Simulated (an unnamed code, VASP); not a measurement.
**Two plane-wave programs on ScGa3P2**

```
Sc Ga P
1.0
     4.87129    0.00000    0.00000
    -2.43565    4.21866    0.00000
     0.00000    0.00000    5.47915
Sc Ga P
1 3 2
Direct
  0.00000 0.00000 0.50000
  0.00000 0.00000 0.00000
  0.33333 0.66667 0.50000
  0.66667 0.33333 0.50000
  0.33333 0.66667 0.00000
  0.66667 0.33333 0.00000
```

Alike in both runs: functional PBE; k mesh 6 × 6 × 4; occupations gaussian, width 0.1 eV; no spin polarisation.

The unnamed code relaxed the structure, and its values are those at the end. VASP's run is a single point on that final structure, the one shown.

```csv
,VASP,unnamed code
version,VASP 6.6.1,unnamed code
potentials or method,"VASP PAW PBE potentials, release 64 (Sc_sv, Ga_d, P)","scalar-relativistic, plane waves, PAW"
plane-wave cutoff (eV),520,420
valence electrons in the cell,60,60
```

```tsv
	VASP	unnamed code	unnamed code less VASP
gap on the k mesh at the Fermi level (eV)	none	none	-
pressure (GPa)	0.1	0.0	-0.09
```

A gap of «none» marks a metal or a gap that the smearing closes.

Run times:

|  | unnamed code | VASP |
| --- | --- | --- |
| wall time | 18 s | not given |
| run on | 1 thread | 1 core |
| processor | AMD EPYC 9R45 (Zen 5) | virtual AMD Turin |
| launch command | `dft run input.yaml --threads 1 --pin off --max-ram 2560MiB --backend cpu --events-out ev --progress --plain --runs-dir out` | `mpirun -np 1 vasp_std > vasp.out` |

Each time is that of a single run on a host shared with other jobs, which can slow it. The unnamed code's time covers its whole relaxation, of 6 steps. The unnamed code was a development build.
